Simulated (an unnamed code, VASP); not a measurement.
# One calculation of PbSe, two programs

```
Pb Se
1.0
     0.00000    3.09163    3.09163
     3.09163    0.00000    3.09163
     3.09163    3.09163    0.00000
Pb Se
1 1
Direct
  0.50000 0.50000 0.50000
  0.00000 0.00000 0.00000
```

Alike in both runs: task single point; functional PBEsol; k mesh 10 × 10 × 10; occupations gaussian, width 0.05 eV; no spin polarisation.

```csv
,VASP,unnamed code
version,VASP 6.6.1,unnamed code
potentials or method,"VASP PAW PBE potentials, release 64 (Pb_d, Se)","scalar-relativistic, plane waves, PAW"
plane-wave cutoff (eV),520,420
valence electrons in the cell,20,30
```

```tsv
	VASP	unnamed code	unnamed code less VASP
gap on the k mesh at the Fermi level (eV)	0.30	0.30	-0.003
least direct gap on the mesh (eV)	0.30	0.30	-0.003
pressure (GPa)	-1.9	-1.9	0.00
```

VASP's potentials were made for PBE, not for PBEsol. The functional is the same, so the differences come from potentials, cutoffs and numerics. VASP's potentials hold 20 valence electrons a cell and the unnamed code's 30, so a difference there can come from the potentials and not from the codes.

Neither program's run includes spin-orbit coupling.
